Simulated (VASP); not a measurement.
# MoS2 in VASP: single point with PBEsol+D4

Aim: the single point of MoS2 with PBEsol+D4.

Program: VASP 6.6.1. These are calculated values, not measurements. Logs are shortened: lines on timing, memory, paths and dates and some standing lists are left out, and cuts for length are marked.

## 1. The cell of the first run

The cell holds a sheet with vacuum, 3 atoms: a = 3.125 Å, b = 3.125 Å, c = 30.040 Å, α = 90.00°, β = 90.00°, γ = 120.00°.

## 2. Single point, PBEsol+D4

INCAR

```
PREC = Accurate ; ENCUT = 400
EDIFF = 1E-6 ; ISMEAR = 0
SIGMA = 0.03 ; LREAL = False
LASPH = True ; NELM = 120
ALGO = Normal ; ISIF = 2
LWAVE = False ; LCHARG = False
LDIPOL = True ; IDIPOL = 3
DIPOL = 0.5 0.5 0.285 ; GGA = PS
IVDW = 13 ; NBANDS = 20
GGA_COMPAT = False ; NELMDL = -8
```

KPOINTS

```
regular mesh
0
Gamma
  12 12 1
```

POSCAR

```
MoS2
1.0
    3.1251694408      0.0000000000      0.0000000000
   -1.5625847204      2.7064761268      0.0000000000
    0.0000000000      0.0000000000     30.0399999981
S Mo
2 1
Direct
    0.6666666667      0.3333333333      0.2329752659
    0.6666666667      0.3333333333      0.3369315251
    0.3333333333      0.6666666667      0.2849533955
```

Potentials or basis: VASP PAW PBE potentials, release 64 (S, Mo_sv).

Run with:

```
cat potpaw_PBE.64/S/POTCAR potpaw_PBE.64/Mo_sv/POTCAR > POTCAR
mpirun -np 1 vasp_std > vasp.out
```

OUTCAR:

```text
PREC = Accurate
   ENCUT = 400
   EDIFF = 1E-6
   ISMEAR = 0
   LREAL = False
   LASPH = True
   NELM = 120
   ISIF = 2
   GGA = PS
   IVDW = 13
   NELMDL = -8

 ion  position               nearest neighbor table
   1  0.667  0.333  0.233-   3 2.39   3 2.39   3 2.39
   2  0.667  0.333  0.337-   3 2.39   3 2.39   3 2.39
   3  0.333  0.667  0.285-   1 2.39   2 2.39   1 2.39   2 2.39   1 2.39   2 2.39

  LATTYP: Found a hexagonal cell.
 ALAT       =     3.1251694408
 C/A-ratio  =     9.6122788115

  Lattice vectors:

 A1 = (   3.1251694408,   0.0000000000,   0.0000000000)
 A2 = (  -1.5625847204,   2.7064761268,   0.0000000000)
 A3 = (   0.0000000000,   0.0000000000,  30.0399999981)

Analysis of symmetry for initial positions (statically):
=====================================================================
 Subroutine PRICEL returns:
 Original cell was already a primitive cell.

 Routine SETGRP: Setting up the symmetry group for a
 hexagonal supercell.

 Subroutine GETGRP returns: Found 12 space group operations
 (whereof  6 operations were pure point group operations)
 out of a pool of 24 trial point group operations.

The static configuration has the point symmetry C_3v.
 The point group associated with its full space group is D_3h.

Analysis of symmetry for dynamics (positions and initial velocities):
=====================================================================
 Subroutine PRICEL returns:
 Original cell was already a primitive cell.

 Routine SETGRP: Setting up the symmetry group for a
 hexagonal supercell.

 Subroutine GETGRP returns: Found 12 space group operations
 (whereof  6 operations were pure point group operations)
 out of a pool of 24 trial point group operations.

The dynamic configuration has the point symmetry C_3v.
 The point group associated with its full space group is D_3h.

 Subroutine INISYM returns: Found 12 space group operations
 (whereof  6 operations are pure point group operations),
 and found     1 'primitive' translations

----------------------------------------------------------------------------------------

                                     Primitive cell

  volume of cell :     254.0842

  direct lattice vectors                    reciprocal lattice vectors
     3.125169441  0.000000000  0.000000000     0.319982650  0.184742069  0.000000000
    -1.562584720  2.706476127  0.000000000     0.000000000  0.369484138  0.000000000
     0.000000000  0.000000000 30.039999998     0.000000000  0.000000000  0.033288948

  length of vectors
     3.125169441  3.125169441 30.039999998     0.369484138  0.369484138  0.033288948

  position of ions in fractional coordinates (direct lattice)
     0.666666667  0.333333333  0.232975266
     0.666666667  0.333333333  0.336931525
     0.333333333  0.666666667  0.284953395

  ion indices of the primitive-cell ions
   primitive index   ion index
                 1           1
                 2           2
                 3           3

----------------------------------------------------------------------------------------

 KPOINTS: regular mesh

Automatic generation of k-mesh.
 Grid dimensions read from file:
 generate k-points for:   12   12    1

 Generating k-lattice:

  Cartesian coordinates                     Fractional coordinates (reciprocal lattice)
     0.026665221  0.015395172  0.000000000     0.083333333  0.000000000  0.000000000
     0.000000000  0.030790345  0.000000000     0.000000000  0.083333333  0.000000000
     0.000000000  0.000000000  0.033288948     0.000000000  0.000000000  1.000000000

  Length of vectors
     0.030790345  0.030790345  0.033288948

  Shift w.r.t. Gamma in fractional coordinates (k-lattice)
     0.000000000  0.000000000  0.000000000

 Subroutine IBZKPT returns following result:
 ===========================================

 Found     19 irreducible k-points:

 Following reciprocal coordinates:
            Coordinates               Weight
  0.000000  0.000000  0.000000      1.000000
  0.083333  0.000000  0.000000      6.000000
  0.166667  0.000000  0.000000      6.000000
  0.250000  0.000000  0.000000      6.000000
  0.333333  0.000000  0.000000      6.000000
  0.416667  0.000000  0.000000      6.000000
[... 11 lines left out ...]
  0.333333  0.250000  0.000000     12.000000
  0.333333  0.333333  0.000000      2.000000
   k-points           NKPTS =     19   k-points in BZ     NKDIM =     19   number of bands    NBANDS=     20
   number of dos      NEDOS =    301   number of ions     NIONS =      3
   total plane-waves  NPLWV =  78400
   dimension x,y,z NGX =    20 NGY =   20 NGZ =  196
   dimension x,y,z NGXF=    40 NGYF=   40 NGZF=  392
   ions per type =               2   1
   NGX,Y,Z   is equivalent  to a cutoff of  10.64, 10.64, 10.85 a.u.
   NGXF,Y,Z  is equivalent  to a cutoff of  21.28, 21.28, 21.69 a.u.
 SYSTEM =  unknown system
   PREC   = accura    normal or accurate (medium, high low for compatibility)
   ISTART =      0    job   : 0-new  1-cont  2-samecut
   ICHARG =      2    charge: 1-file 2-atom 10-const
   ISPIN  =      1    spin polarized calculation?
   LNONCOLLINEAR =      F non collinear calculations
   LSORBIT =      F    spin-orbit coupling
   LASPH  =      T    aspherical Exc in radial PAW
   ENCUT  =  400.0 eV  29.40 Ry    5.42 a.u.   5.10  5.10 48.99*2*pi/ulx,y,z
   NELM   =    120;   NELMIN=  2; NELMDL= -8     # of ELM steps
   EDIFF  = 0.1E-05   stopping-criterion for ELM
   LREAL  =      F    real-space projection
   EDIFFG = 0.1E-04   stopping-criterion for IOM
   NSW    =      0    number of steps for IOM
   IBRION =     -1    ionic relax: 0-MD 1-quasi-New 2-CG
   NFREE  =      0    steps in history (QN), initial steepest desc. (CG)
   ISIF   =      2    stress and relaxation
   ISYM   =      2    0-nonsym 1-usesym 2-fastsym
   POTIM  = 0.5000    time-step for ionic-motion
   TEBEG  =    0.0;   TEEND  =   0.0 temperature during run
   PSTRESS=    0.0 pullay stress
   NELECT =      26.0000    total number of electrons
   NUPDOWN=      -1.0000    fix difference up-down
   EMIN   =  10.00;   EMAX   =-10.00  energy-range for DOS
   EFERMI =   0.00;   METHOD = LEGACY
   ISMEAR =     0;   SIGMA  =   0.03  broadening in eV -4-tet -1-fermi 0-gaus
   EFERMI_NEDOS =   21; number of points for ismear=-14 and -15
   IALGO  =     38    algorithm
   IMIX   =      4    mixing-type and parameters
     AMIX     =   0.40;   BMIX     =  1.00
     AMIX_MAG =   1.60;   BMIX_MAG =  1.00
  volume/ion in A,a.u.               =      84.69       571.55
  Fermi-wavevector in a.u.,A,eV,Ry     =   0.765726  1.447012  7.977589  0.586336
  Thomas-Fermi vector in A             =   1.865910
   LORBIT       =      0    0 simple, 1 ext, 2 COOP (PROOUT), +10 PAW based schemes
   GGA     = PS    functional components
   LHFCALC =     F    Hartree Fock is set to
   AEXX    =    0.0000 exact exchange contribution
   IVDW    =    13    specifies the selected vdW correction
   LEPSILON=     F    determine dielectric tensor
   LRPA    =     F    only Hartree local field effects (RPA)
 non-spin polarized calculation
 Gauss-broadening in eV      SIGMA  =   0.03
  energy-cutoff  :      400.00
  volume of cell :      254.08
 maximum number of plane-waves:      4651
   NGX = 11   NGY = 11   NGZ = 97

 dipolmoment           0.000000      0.000000     -0.000006 electrons x Angstroem

 number of electron      26.0000004 magnetization

 dipolmoment           0.000000      0.000000      0.000004 electrons x Angstroem

 Free energy of the ion-electron system (eV)
  ---------------------------------------------------
  ext. energy  EPLUGINS =         0.00000000
  ---------------------------------------------------
  free energy    TOTEN  =       -23.42034801 eV

  energy without entropy =      -23.42034801  energy(sigma->0) =      -23.42034801

 E-fermi :  -2.9198     XC(G=0):  -2.6143

 val. band max:       -3.2513877712   @ k =   0.3333   0.3333   0.0000
 cond. band min:      -1.3835431315   @ k =   0.3333   0.3333   0.0000
 fundamental gap:      1.8678446397
 Fermi energy:        -2.9198031677

 k-point     1 :       0.0000    0.0000    0.0000
  band No.  band energies     occupation
      1     -63.9343      2.00000
      2     -38.1618      2.00000
      3     -37.8768      2.00000
      4     -37.8768      2.00000
      5     -17.5289      2.00000
      6     -16.1675      2.00000
[... 12 lines left out ...]
     19       2.3675      0.00000
     20       2.7301      0.00000

 k-point     2 :       0.0833    0.0000    0.0000
  band No.  band energies     occupation
      1     -63.9311      2.00000
      2     -38.1555      2.00000
      3     -37.9080      2.00000
      4     -37.8838      2.00000
      5     -17.4167      2.00000
      6     -16.1213      2.00000
[... 12 lines left out ...]
     19       2.5089      0.00000
     20       2.8807      0.00000

 k-point     3 :       0.1667    0.0000    0.0000
  band No.  band energies     occupation
      1     -63.9222      2.00000
      2     -38.1385      2.00000
      3     -37.9933      2.00000
      4     -37.9031      2.00000
      5     -17.0973      2.00000
      6     -15.9898      2.00000
[... 12 lines left out ...]
     19       2.9227      0.00000
     20       3.3085      0.00000

 k-point     4 :       0.2500    0.0000    0.0000
  band No.  band energies     occupation
      1     -63.9101      2.00000
      2     -38.1151      2.00000
      3     -38.1081      2.00000
      4     -37.9294      2.00000
      5     -16.6223      2.00000
      6     -15.7957      2.00000
[... 314 lines left out ...]
 k-point    18 :       0.3333    0.2500    0.0000
  band No.  band energies     occupation
      1     -63.8813      2.00000
      2     -38.2536      2.00000
      3     -38.1143      2.00000
      4     -38.0597      2.00000
      5     -15.2291      2.00000
      6     -15.2001      2.00000
[... 12 lines left out ...]
     19       5.0638      0.00000
     20       6.1381      0.00000

 k-point    19 :       0.3333    0.3333    0.0000
  band No.  band energies     occupation
      1     -63.8797      2.00000
      2     -38.2193      2.00000
      3     -38.1677      2.00000
      4     -38.0565      2.00000
      5     -15.1526      2.00000
      6     -15.1391      2.00000
[... 12 lines left out ...]
     19       4.3748      0.00000
     20       6.4298      0.00000

------------------------ aborting loop because EDIFF is reached ----------------------------------------

 vacuum level on the upper side and lower side of the slab       (xc-potential included)        -0.007        -0.008

  DFT-D4 for vdW energy calculation

  Edisp (eV):   -0.51427

  FORCE on cell =-STRESS in cart. coord.  units (eV):
  Direction    XX          YY          ZZ          XY          YZ          ZX
  --------------------------------------------------------------------------------------
  -------------------------------------------------------------------------------------
  Total      -0.09167    -0.09167    -0.11119     0.00000     0.00000     0.00000
  in kB      -0.57802    -0.57802    -0.70112     0.00000     0.00000     0.00000
  external pressure =       -0.62 kB  Pullay stress =        0.00 kB

 VOLUME and BASIS-vectors are now :
 -----------------------------------------------------------------------------
  energy-cutoff  :      400.00
  volume of cell :      254.08
      direct lattice vectors                 reciprocal lattice vectors
     3.125169441  0.000000000  0.000000000     0.319982650  0.184742069  0.000000000
    -1.562584720  2.706476127  0.000000000     0.000000000  0.369484138  0.000000000
     0.000000000  0.000000000 30.039999998     0.000000000  0.000000000  0.033288948

 POSITION                                       TOTAL-FORCE (eV/Angst)
 -----------------------------------------------------------------------------------
      1.56258      0.90216      6.99858        -0.000000      0.000000      0.002053
      1.56258      0.90216     10.12142         0.000000      0.000000     -0.002053
     -0.00000      1.80432      8.56000        -0.000000     -0.000000     -0.000000
 -----------------------------------------------------------------------------------
    total drift:                                0.000001     -0.000000      0.000059

  FREE ENERGIE OF THE ION-ELECTRON SYSTEM (eV)
  ---------------------------------------------------
  free  energy   TOTEN  =       -23.9346206821 eV

  energy  without entropy=      -23.9346206821  energy(sigma->0) =      -23.93462068

 vacuum level on the upper side and lower side of the slab         2.661         2.661
```

It took 1.8 min on 1 thread of Intel Xeon (Emerald Rapids), shared host; peak memory 0.29 GiB.

Results:

* Free energy: -23.9346 eV
* Band gap on the k mesh: 1.87 eV
* Dispersion energy per atom: -0.171 eV

Forces on the atoms (eV/Å):
```
S    0.000  0.000  0.002
S    0.000  0.000 -0.002
Mo   0.000  0.000  0.000
```

Levels at points of the mesh, in eV from the valence-band top:
```tsv
k point	band 10	band 11	band 12	band 13	band 14	band 15	band 16	band 17
(0.00, 0.00, 0.00)	-1.91	-1.43	-1.43	-0.14	2.94	2.94	3.20	3.20
(0.50, 0.00, 0.00)	-3.20	-1.98	-0.85	-0.67	2.47	2.96	3.98	4.52
```

Caveat: the PAW data sets were made with another functional, which shifts forces and pressure a little.
